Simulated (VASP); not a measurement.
**W9Se19: single point with PBE**

System: W9Se19, a slab with vacuum.

```
W Se
1.0
     9.96000    0.00000    0.00000
    -4.98000    8.62561    0.00000
     0.00000    0.00000   16.15000
W Se
9 19
Direct
  0.00079 0.99460 0.15792
  0.00667 0.32573 0.15792
  0.00666 0.66925 0.15809
  0.33782 0.99457 0.15796
  0.33780 0.33163 0.15793
  0.33436 0.66150 0.15855
  0.67098 0.99805 0.15852
  0.66315 0.32576 0.15805
  0.67098 0.66144 0.15858
  0.22547 0.10698 0.26041
  0.22550 0.10694 0.05537
  0.22557 0.43957 0.26212
  0.22664 0.44103 0.05409
  0.22566 0.77455 0.26223
  0.22645 0.77399 0.05412
  0.55792 0.10677 0.26220
  0.55839 0.10591 0.05411
  0.55790 0.43958 0.26218
  0.55843 0.44099 0.05416
  0.55877 0.77370 0.26115
  0.55878 0.77361 0.05605
  0.89285 0.10678 0.26210
  0.89143 0.10579 0.05407
  0.89224 0.44005 0.25591
  0.89212 0.44031 0.05808
  0.89284 0.77455 0.26220
  0.89145 0.77393 0.05416
  0.89305 0.43819 0.39706
```

```yaml
Program: VASP 6.6.1
Task: single point
Functional: PBE
Potentials_or_basis: VASP PAW PBE potentials, release 64 (W_sv, Se)
Cutoff: 400 eV
k_mesh: 1 × 1 × 1
Occupations: gaussian, width 0.05 eV
Spin: no spin polarisation
Dipole_correction: no
Further_INCAR_settings: ALGO = Normal; EDIFF = 1e-06; NBANDS = 140; NELMDL = -8
```

| Item | Value |
| --- | --- |
| Largest force | 0.050 eV/Å |

Forces on the atoms (eV/Å):
```
W    0.001 -0.003  0.003
W   -0.003  0.000  0.001
W   -0.003 -0.002  0.005
W   -0.004  0.005  0.001
W    0.002  0.003  0.002
W    0.006 -0.008 -0.002
W    0.004  0.000  0.001
W   -0.001  0.000  0.003
W    0.003  0.000  0.003
Se   0.001 -0.002  0.043
Se   0.001 -0.001 -0.044
Se   0.004  0.001  0.049
Se   0.000  0.003 -0.047
Se   0.002 -0.002  0.045
Se   0.002  0.002 -0.045
Se   0.000 -0.001  0.044
Se   0.001 -0.001 -0.045
Se  -0.001  0.002  0.046
Se   0.001  0.001 -0.049
Se   0.002 -0.003  0.044
Se  -0.001  0.001 -0.044
Se   0.001  0.000  0.050
Se  -0.002 -0.003 -0.048
Se  -0.002  0.001 -0.006
Se   0.002 -0.001 -0.045
Se  -0.002 -0.003  0.044
Se  -0.002  0.001 -0.047
Se  -0.011  0.010  0.036
```

Levels at points of the mesh, in eV from the Fermi level:
```
           k point  band 118  band 119  band 120  band 121  band 122  band 123
(0.00, 0.00, 0.00)     -0.71     -0.38     -0.38      1.02      1.02      1.12
```

It took 5.7 min on 1 thread of Intel(R) Xeon(R) 6975P-C (Granite Rapids), with other jobs on the host, peak memory 0.95 GiB.

Caveat: the k points lie up to 0.73 Å⁻¹ apart; spin-orbit coupling is left out, which moves the levels of the heavy elements.
